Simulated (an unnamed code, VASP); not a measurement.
One calculation of Y, two programs

```
Y
1.0
     3.53927    0.00000    0.00000
    -1.76964    3.06510    0.00000
     0.00000    0.00000    5.52483
Y
2
Direct
  0.33333 0.66667 0.25000
  0.66667 0.33333 0.75000
```

Alike in both runs: task single point; functional LDA; k mesh 10 × 10 × 6; no spin polarisation.

|  | VASP | unnamed code |
| --- | --- | --- |
| version | VASP 6.6.1 | unnamed code |
| potentials or method | VASP PAW LDA potentials, release 64 (Y_sv) | plane waves (420 eV) with PAW, scalar-relativistic |
| plane-wave cutoff (eV) | 520 | 420 |
| occupations | methfessel-paxton of order 1, width 0.01 eV | cold, width 0.01 eV |
| valence electrons in the cell | 22 | 22 |

|  | VASP | unnamed code | unnamed code less VASP |
| --- | --- | --- | --- |
| pressure (GPa) | -0.1 | 0.0 | +0.15 |
| traceless stress, the component that is largest in VASP (GPa) | -0.60 | -0.63 | -0.038 |

The unnamed code warns that its potentials were made for another functional, while VASP's fit it. LDA's correlation is that of Perdew and Zunger in VASP and of Perdew and Wang (1992) in the unnamed code.

Time and hardware:

|  | VASP | unnamed code |
| --- | --- | --- |
| wall time | not given | 1.6 s |
| run on | 1 core | 2 threads |
| processor | virtual AMD Turin | Intel Xeon Platinum 8259CL (Skylake/Cascade Lake) |
| launch command | `mpirun -np 1 vasp_std > vasp.out` | `dft run input.yaml --threads 2 --pin off --max-ram 5120MiB --backend cpu --events-out ev --progress --plain --runs-dir out` |

Each time is that of a single run on a host shared with other jobs, which can slow it. A run may also have computed things that aren't shown. The unnamed code was a development build.
